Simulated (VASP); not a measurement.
Set up this calculation in VASP 6.6.1, as the native input.

```yaml
Task: relaxation of shape and atoms at fixed volume
Functional: PBE
Potentials_or_basis: VASP PAW PBE potentials, release 64 (Ba_sv, Ti_sv, O)
Cutoff: 600 eV
k_mesh: 6 × 6 × 6
Occupations: gaussian, width 0.05 eV
Spin: no spin polarisation
Dipole_correction: no
Further_INCAR_settings: ALGO = Normal; EDIFF = 1e-06; IBRION = 2; EDIFFG = -0.01; NSW = 60; ISIF = 4
```

The structure of BaTiO3 lies in POSCAR:

```
BaTiO3
1.0
    4.0118842144      0.0000000000      0.0000000000
    0.0000000000      4.0118842144      0.0000000000
    0.0000000000      0.0000000000      4.3123947734
Ba Ti O
1 1 3
Direct
    0.0000000000      0.0000000000     -0.0166816659
    0.5000000000      0.5000000000      0.4677223810
    0.5000000000      0.5000000000      0.0474707051
    0.5000000000      0.0000000000      0.5222442899
    0.0000000000      0.5000000000      0.5222442899
```

These files were run (other wordings do the same):

INCAR

```
SYSTEM = BaTiO3
  PREC = Accurate
  ENCUT = 600
  EDIFF = 1E-6
  ISMEAR = 0
  SIGMA = 0.05
  LREAL = .FALSE.
  LASPH = .TRUE.
  NELM = 80
  ALGO = Normal
  ISIF = 4
  LWAVE = .FALSE.
  LCHARG = .FALSE.
  GGA = PE
  IBRION = 2
  NSW = 60
  EDIFFG = -0.01
```

KPOINTS

```
Automatic mesh
0
G
  6 6 6
  0 0 0
```

Potentials or basis: VASP PAW PBE potentials, release 64 (Ba_sv, Ti_sv, O).

Command:

```console
$ cat potpaw_PBE.64/Ba_sv/POTCAR potpaw_PBE.64/Ti_sv/POTCAR potpaw_PBE.64/O/POTCAR > POTCAR
$ mpirun -np 1 vasp_std > vasp.out
```

It gave:

| Quantity | Value |
| --- | --- |
| Energy gained by relaxing | 0.5 meV/atom |
| Ionic steps | 11 |
| Pressure after relaxing | -2.1 GPa |
| Band gap on the k mesh | 1.76 eV (least direct gap 2.41 eV) |

Caveat: spin-orbit coupling is left out, which moves the levels of the heavy elements.

Wall time 4.2 min on 1 thread of AMD EPYC 9R45 96-Core Processor (Zen 5), on a shared host, peak memory 0.22 GiB.
